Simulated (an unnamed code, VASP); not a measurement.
## V2O5: VASP beside the unnamed code

```
V O
1.0
     6.16585    0.00000    0.00000
    -3.08293    5.33978    0.00000
     0.00000    0.00000    3.65656
V O
2 5
Direct
  0.33333 0.66667 0.50000
  0.66667 0.33333 0.50000
  0.33333 0.66667 0.00000
  0.00000 0.50000 0.50000
  0.50000 0.50000 0.50000
  0.50000 0.00000 0.50000
  0.66667 0.33333 0.00000
```

Alike in both runs: functional PBE; k mesh 3 × 3 × 4; occupations gaussian, width 0.1 eV; collinear spin.

The unnamed code relaxed the structure, and its values are those at the end. VASP's run is a single point on that final structure, the one shown.

```csv
,VASP,unnamed code
version,VASP 6.6.1,unnamed code
potentials or method,"VASP PAW PBE potentials, release 64 (V_sv, O), cutoff 520 eV","scalar-relativistic, plane waves, PAW"
valence electrons in the cell,56,56
```

```tsv
	VASP	unnamed code	unnamed code less VASP
gap on the k mesh at the Fermi level (eV)	0.15	0.16	+0.016
least direct gap on the mesh (eV)	0.68	0.68	+0.005
pressure (GPa)	0.6	0.0	-0.63
net moment per atom (μB)	0.00	0.00	0.000
```

The functional is the same, so the differences come from potentials, cutoffs and numerics. The unnamed code's warnings: seeded moment not kept.

The k mesh is coarse, so the values compare programs but aren't converged.

Cost of the runs:

- unnamed code: 73 s of wall time on 1 thread of an Arm Neoverse V1, started by `dft run input.yaml --threads 1 --pin off --max-ram 2560MiB --backend cpu --events-out ev --progress --plain --runs-dir out`.

Each time is that of a single run on a host shared with other jobs, which can slow it. The unnamed code's time covers its whole relaxation, of 8 steps. The unnamed code was a development build.
